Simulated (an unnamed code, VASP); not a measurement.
# C in VASP and in the unnamed code

```
C
1.0
     2.43149    0.00000    0.00000
    -1.21575    2.10573    0.00000
     0.00000    0.00000    8.59787
C
8
Cartesian
  0.0000 0.0000 0.7614
  0.0000 0.0000 5.0603
  0.0000 0.0000 3.5376
  0.0000 0.0000 7.8365
  0.0000 1.4038 1.3666
  1.2157 0.7019 5.6656
  0.0000 1.4038 2.9323
  1.2157 0.7019 7.2312
```

Change from the starting cell: mode 21 frozen in at -0.036 Å, strain +e along z and -e/2 along x and y +0.0467.

Alike in both runs: task single point; functional LDA; k mesh 12 × 12 × 4; occupations gaussian, width 0.05 eV; no spin polarisation.

|  | VASP | unnamed code |
| --- | --- | --- |
| version | VASP 6.6.1 | unnamed code |
| potentials or method | VASP PAW LDA potentials, release 64 (C), cutoff 520 eV | scalar-relativistic, plane waves, PAW |
| valence electrons in the cell | 32 | 32 |

VASP gave:

```
gap on the k mesh at the Fermi level (eV)                     : 3.31
least direct gap on the mesh (eV)                             : 4.11
pressure (GPa)                                                : 2.2
traceless stress, the component that is largest in VASP (GPa) : -58.29
rms of the force components (eV/Å)                            : 1.365
```

Q: Estimate the unnamed code's values.

A: gap on the k mesh at the Fermi level (eV): 3.33; least direct gap on the mesh (eV): 4.12; pressure (GPa): 0.5; traceless stress, the component that is largest in VASP (GPa): -58.35; rms of the force components (eV/Å): 1.373.

LDA's correlation is that of Perdew and Zunger in VASP and of Perdew and Wang (1992) in the unnamed code. Atom by atom the forces differ by 0.008 eV/Å (rms over components).

Cost of the runs:

|  | VASP | unnamed code |
| --- | --- | --- |
| wall time | not given | 4 s |
| run on | 1 core | 2 threads |
| processor | AMD EPYC 9R45 (Zen 5) | Arm Neoverse N1 |
| launch command | `mpirun -np 1 vasp_std > vasp.out` | `dft run input.yaml --threads 2 --pin off --max-ram 4096MiB --backend cpu --events-out ev --progress --plain --runs-dir out` |

Each run was timed once on a host shared with other jobs, which can slow it. A time includes anything else that the run computed. The unnamed code was a development build.
